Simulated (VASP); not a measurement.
# N (P6_3/mmc) in VASP: a series of runs, part 2 of 2

VASP 6.6.1. The steps go on from the part before.

**5. Single point, LDA (strain -0.040 along x and y, +0.080 along z)**

INCAR reads:

```
SYSTEM = N
PREC = Accurate
ENCUT = 520
EDIFF = 1E-6
ISMEAR = 0
SIGMA = 0.15
LREAL = .FALSE.
LASPH = .TRUE.
NELM = 80
ALGO = Normal
ISIF = 2
LWAVE = .FALSE.
LCHARG = .TRUE.
LELF = .TRUE.
LVHAR = .TRUE.
NBANDS = 12
```

KPOINTS reads:

```
Automatic mesh
0
G
  15 15 8
  0 0 0
```

POSCAR reads:

```
N
1.0
    3.4838415837      0.0000000000      0.0000000000
   -1.7419207918      3.0170953142      0.0000000000
    0.0000000000      0.0000000000      6.3612000000
N
2
Direct
    0.3333333333      0.6666666667      0.2500000000
    0.6666666667      0.3333333333      0.7500000000
```

The run is started by

```console
$ cat potpaw_LDA.64/N/POTCAR > POTCAR
$ mpirun -np 1 vasp_std > vasp.out
```

Wall time 38 s (1 thread of Intel Xeon Platinum 8488C (Sapphire Rapids), shared host); peak memory 0.2 GiB.

The run converged. Its results:

```
Free energy            : -2.2564 eV
Pressure               : -8.6 GPa
Band gap on the k mesh : zero (bands 5 and 6 overlap by 0.91 eV)
```

Stress tensor (GPa, compression positive):
```
-9.74  0.00  0.00
 0.00 -9.74  0.00
 0.00  0.00 -6.39
```

Levels at points of the mesh, in eV from the Fermi level:
```
           k point  band 1  band 2  band 3  band 4  band 5  band 6  band 7  band 8  band 9  band 10
(0.00, 0.00, 0.00)  -11.65  -11.40   -0.93    0.31    0.45    0.45    0.53    0.53    6.83    10.38
(0.00, 0.00, 0.50)  -11.53  -11.53   -0.36   -0.36    0.49    0.49    0.49    0.49    8.05     8.05
```

Caveat: the cell differs from its parent crystal (strain -0.040 along x and y, +0.080 along z); the cell stands under tension; the nearest neighbours stand farther apart than a usual bond.

**6. Single point, LDA (strain +0.000 along x and y, +0.040 along z)**

INCAR reads:

```
SYSTEM = N
  PREC = Accurate
  ENCUT = 520
  EDIFF = 1E-6
  ISMEAR = 0
  SIGMA = 0.15
  LREAL = .False.
  LASPH = .True.
  NELM = 60
  ALGO = Normal
  ISIF = 2
  LWAVE = .False.
  LCHARG = .True.
  GGA = CA
  LELF = .True.
  LVHAR = .True.
  NBANDS = 12
```

KPOINTS reads:

```
regular mesh
0
Gamma
  15 15 8
  0 0 0
```

POSCAR reads:

```
N
1.0
    3.6290016496      0.0000000000      0.0000000000
   -1.8145008248      3.1428076190      0.0000000000
    0.0000000000      0.0000000000      6.1256000000
N
2
Direct
    0.3333333333      0.6666666667      0.2500000000
    0.6666666667      0.3333333333      0.7500000000
```

Potentials or basis: VASP PAW LDA potentials, release 64 (N).

The run is started by

```console
$ cat potpaw_LDA.64/N/POTCAR > POTCAR
$ mpirun -np 1 vasp_std > vasp.out
```

Run time: 38 s. Hardware: 1 thread of Intel Xeon Platinum 8488C (Sapphire Rapids), shared host; peak memory 0.21 GiB.

It converged, with:

| Quantity | Value |
| --- | --- |
| Free energy | -2.0576 eV |
| Pressure | -7.7 GPa |
| Band gap on the k mesh | zero (bands 5 and 6 overlap by 0.73 eV) |

Stress tensor (GPa, compression positive):
```
-8.03  0.00  0.00
 0.00 -8.03  0.00
 0.00  0.00 -7.07
```

Levels at points of the mesh, in eV from the Fermi level:
| k point | band 3 | band 4 | band 5 | band 6 | band 7 | band 8 |
| --- | --- | --- | --- | --- | --- | --- |
| (0.00, 0.00, 0.00) | -0.88 | 0.33 | 0.33 | 0.39 | 0.44 | 0.44 |
| (0.00, 0.00, 0.50) | -0.30 | -0.30 | 0.39 | 0.39 | 0.39 | 0.39 |

Caveat: the cell differs from its parent crystal (strain +0.000 along x and y, +0.040 along z); the cell stands under tension; the nearest neighbours stand farther apart than a usual bond.

**7. Single point, LDA (strain +0.040 along x and y, -0.040 along z)**

INCAR reads:

```
PREC = Accurate
ENCUT = 520
EDIFF = 1E-7
ISMEAR = 0
SIGMA = 0.15
LREAL = False
LASPH = True
NELM = 100
ALGO = Normal
ISIF = 2
LWAVE = False
LCHARG = False
NBANDS = 12
```

KPOINTS reads:

```
Automatic mesh
0
Gamma
  15 15 8
```

POSCAR reads:

```
N
1.0
    3.7741617156      0.0000000000      0.0000000000
   -1.8870808578      3.2685199237      0.0000000000
    0.0000000000      0.0000000000      5.6544000000
N
2
Direct
    0.3333333333      0.6666666667      0.2500000000
    0.6666666667      0.3333333333      0.7500000000
```

Potentials or basis: VASP PAW LDA potentials, release 64 (N).

The run is started by

```console
$ cat potpaw_LDA.64/N/POTCAR > POTCAR
$ mpirun -np 1 vasp_std > vasp.out
```

OUTCAR:

```text
PREC = Accurate
   ENCUT = 520
   EDIFF = 1E-7
   ISMEAR = 0
   LREAL = False
   LASPH = True
   NELM = 100
   ISIF = 2

 ion  position               nearest neighbor table
   1  0.333  0.667  0.250-
   2  0.667  0.333  0.750-

  LATTYP: Found a hexagonal cell.
 ALAT       =     3.7741617156
 C/A-ratio  =     1.4981869952

  Lattice vectors:

 A1 = (   3.7741617156,   0.0000000000,   0.0000000000)
 A2 = (  -1.8870808578,   3.2685199237,   0.0000000000)
 A3 = (   0.0000000000,   0.0000000000,   5.6544000000)

Analysis of symmetry for initial positions (statically):
=====================================================================
 Subroutine PRICEL returns:
 Original cell was already a primitive cell.

 Routine SETGRP: Setting up the symmetry group for a
 hexagonal supercell.

 Subroutine GETGRP returns: Found 24 space group operations
 (whereof 12 operations were pure point group operations)
 out of a pool of 24 trial point group operations.

The static configuration has the point symmetry D_3d.
 The point group associated with its full space group is D_6h.

Analysis of symmetry for dynamics (positions and initial velocities):
=====================================================================
 Subroutine PRICEL returns:
 Original cell was already a primitive cell.

 Routine SETGRP: Setting up the symmetry group for a
 hexagonal supercell.

 Subroutine GETGRP returns: Found 24 space group operations
 (whereof 12 operations were pure point group operations)
 out of a pool of 24 trial point group operations.

The dynamic configuration has the point symmetry D_3d.
 The point group associated with its full space group is D_6h.

 Subroutine INISYM returns: Found 24 space group operations
 (whereof 12 operations are pure point group operations),
 and found     1 'primitive' translations

----------------------------------------------------------------------------------------

                                     Primitive cell

  volume of cell :      69.7522

  direct lattice vectors                    reciprocal lattice vectors
     3.774161716  0.000000000  0.000000000     0.264959500  0.152974438  0.000000000
[... 118 lines left out ...]
 Gauss-broadening in eV      SIGMA  =   0.15
  energy-cutoff  :      520.00
  volume of cell :       69.75
 maximum number of plane-waves:      1897
 NGX is ok and might be reduce to    28

 number of electron      10.0000001 magnetization

 Free energy of the ion-electron system (eV)
  ---------------------------------------------------
  ext. energy  EPLUGINS =         0.00000000
  ---------------------------------------------------
  free energy    TOTEN  =        -2.08501899 eV

  energy without entropy =       -1.96438503  energy(sigma->0) =       -2.02470201

 E-fermi :  -5.2158     XC(G=0):  -6.4054

 val. band max:       -5.2160840564   @ k =   0.3333   0.1333   0.5000
 cond. band min:      -5.2156488316   @ k =   0.1333   0.1333   0.2500
 fundamental gap:      0.0004352248
 Fermi energy:        -5.2157719367

 k-point     1 :       0.0000    0.0000    0.0000
  band No.  band energies     occupation
      1     -16.8038      2.00000
      2     -16.4125      2.00000
      3      -6.1046      2.00000
      4      -5.0070      0.04905
      5      -5.0070      0.04905
      6      -4.8240      0.00022
      7      -4.8240      0.00022
      8      -4.7039      0.00000
      9       1.5001      0.00000
     10       5.2779      0.00000
     11       6.1288      0.00000
     12      11.1793      0.00000
[... 331 lines left out ...]
 k-point    24 :       0.4000    0.2000    0.0000
  band No.  band energies     occupation
      1     -16.4770      2.00000
      2     -16.4002      2.00000
      3      -5.8455      2.00000
      4      -5.5206      1.99595
      5      -5.4221      1.94826
      6      -5.3891      1.89770
      7      -5.1227      0.38010
      8      -5.0797      0.19946
      9       5.0125      0.00000
     10       5.4458      0.00000
     11       6.6700      0.00000
     12       6.6861      0.00000

 [... further k-points ...]

------------------------ aborting loop because EDIFF is reached ----------------------------------------

  FORCE on cell =-STRESS in cart. coord.  units (eV):
  Direction    XX          YY          ZZ          XY          YZ          ZX
  --------------------------------------------------------------------------------------
  -------------------------------------------------------------------------------------
  Total       -3.0662518     -3.0662518     -4.0136923      0.0000000      0.0000000      0.0000000
  in kB      -70.4304125    -70.4304125    -92.1926893      0.0000000      0.0000000      0.0000000
  external PRESSURE =     -77.6845048 kB  Pullay stress =       0.0000000 kB

 VOLUME and BASIS-vectors are now :
 -----------------------------------------------------------------------------
  energy-cutoff  :      520.00
  volume of cell :       69.75
      direct lattice vectors                 reciprocal lattice vectors
     3.774161716  0.000000000  0.000000000     0.264959500  0.152974438  0.000000000
    -1.887080858  3.268519924  0.000000000     0.000000000  0.305948877  0.000000000
     0.000000000  0.000000000  5.654400000     0.000000000  0.000000000  0.176853424

 POSITION                                       TOTAL-FORCE (eV/Angst)
 -----------------------------------------------------------------------------------
     -0.00000      2.17901      1.41360         0.000000     -0.000000      0.000000
      1.88708      1.08951      4.24080        -0.000000      0.000000      0.000000
 -----------------------------------------------------------------------------------
    total drift:                               -0.000000      0.000000      0.000000

  FREE ENERGIE OF THE ION-ELECTRON SYSTEM (eV)
  ---------------------------------------------------
  free  energy   TOTEN  =        -2.0850189924 eV

  energy  without entropy=       -1.9643850279  energy(sigma->0) =       -2.02470201
```

stdout:

```text
POSCAR found type information on POSCAR N
 POSCAR found :  1 types and       2 ions
 scaLAPACK will be used
 LDA part: xc-table for (Slater(with rela. corr.)+CA(PZ))
 , standard interpolation
 POSCAR, INCAR and KPOINTS ok, starting setup
 FFT: planning ... GRIDC
 FFT: planning ... GRID_SOFT
 FFT: planning ... GRID
 WAVECAR not read
 entering main loop
```

Wall time 38 s (1 thread of Intel Xeon Platinum 8488C (Sapphire Rapids), shared host); peak memory 0.2 GiB.

Results:

* Free energy: -2.0850 eV
* Pressure: -7.8 GPa
* Band gap on the k mesh: zero (bands 5 and 6 overlap by 0.59 eV)

Stress tensor (GPa, compression positive):
```
-7.04  0.00  0.00
 0.00 -7.04  0.00
 0.00  0.00 -9.22
```

Caveat: the cell differs from its parent crystal (strain +0.040 along x and y, -0.040 along z); the cell stands under tension; the nearest neighbours stand farther apart than a usual bond.

**8. Summary**

| cell | gap on the mesh (eV) | pressure (GPa) |
| --- | --- | --- |
| a = 3.629, b = 3.629, c = 5.419 Å, angles 90.0, 90.0, 120.0°, 2 atoms | none | -10.2 |
| a = 3.484, b = 3.484, c = 5.890 Å, angles 90.0, 90.0, 120.0°, 2 atoms | none | -10.1 |
| a = 3.484, b = 3.484, c = 6.126 Å, angles 90.0, 90.0, 120.0°, 2 atoms | none | -9.3 |
| a = 3.484, b = 3.484, c = 6.361 Å, angles 90.0, 90.0, 120.0°, 2 atoms | none | -8.6 |
| a = 3.629, b = 3.629, c = 6.126 Å, angles 90.0, 90.0, 120.0°, 2 atoms | none | -7.7 |
| a = 3.774, b = 3.774, c = 5.654 Å, angles 90.0, 90.0, 120.0°, 2 atoms | none | -7.8 |

Alike in all rows: task single point; level LDA; potentials or basis VASP PAW LDA potentials, release 64 (N); no spin polarisation; k mesh 15 × 15 × 8; cutoff (eV) 520; smearing gaussian 0.15 eV.

Caveats: the cell stands under tension; the nearest neighbours stand farther apart than a usual bond.

Total energies depend on the potentials used, so only differences within one code and one set of settings carry meaning.
